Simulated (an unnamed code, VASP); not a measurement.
# Li2SnF3: VASP beside the unnamed code

```
CELL_PARAMETERS angstrom
3.04606 0.00000 0.00000
-1.52303 2.63797 0.00000
0.00000 0.00000 8.73555
ATOMIC_POSITIONS crystal
Li 0.00000 0.00000 0.51961
Li 0.33333 0.66667 0.77822
Sn 0.33333 0.66667 0.14395
F 0.00000 0.00000 0.90182
F 0.33333 0.66667 0.39527
F 0.66667 0.33333 0.64565
```

Alike in both runs: functional PBE; dispersion D3(BJ); k mesh 12 × 12 × 6; occupations gaussian, width 0.1 eV; no spin polarisation.

The unnamed code relaxed the structure, and its values are those at the end. VASP's run is a single point on that final structure, the one shown.

|  | VASP | unnamed code |
| --- | --- | --- |
| version | VASP 6.6.1 | unnamed code |
| potentials or method | VASP PAW PBE potentials, release 64 (Li_sv, Sn_d, F) | scalar-relativistic, plane waves, PAW |
| plane-wave cutoff (eV) | 520 | 420 |
| valence electrons in the cell | 41 | 41 |

```csv
,VASP,unnamed code,unnamed code less VASP
gap on the k mesh at the Fermi level (eV),none,none,-
rms of the force components (eV/Å),0.013,0.001,-0.0125
```

A gap of «none» marks a metal or a gap that the smearing closes.

Noted on VASP's run: the cutoff is under 1.25 times that of the potentials, so the pressure is a little rough.

Time and hardware:

|  | VASP | unnamed code |
| --- | --- | --- |
| wall time | not given | 230 s |
| run on | 1 core | 1 thread |
| processor | AMD EPYC 7R43 (Zen 3) | Arm Neoverse N1 |
| launch command | `mpirun -np 1 vasp_std > vasp.out` | `dft run input.yaml --threads 1 --pin off --max-ram 2560MiB --backend cpu --events-out ev --progress --plain --runs-dir out` |

Each run was timed once on a host shared with other jobs, which can slow it. The unnamed code's time covers its whole relaxation, of 6 steps. The unnamed code was a development build. These times show the scale of the cost.
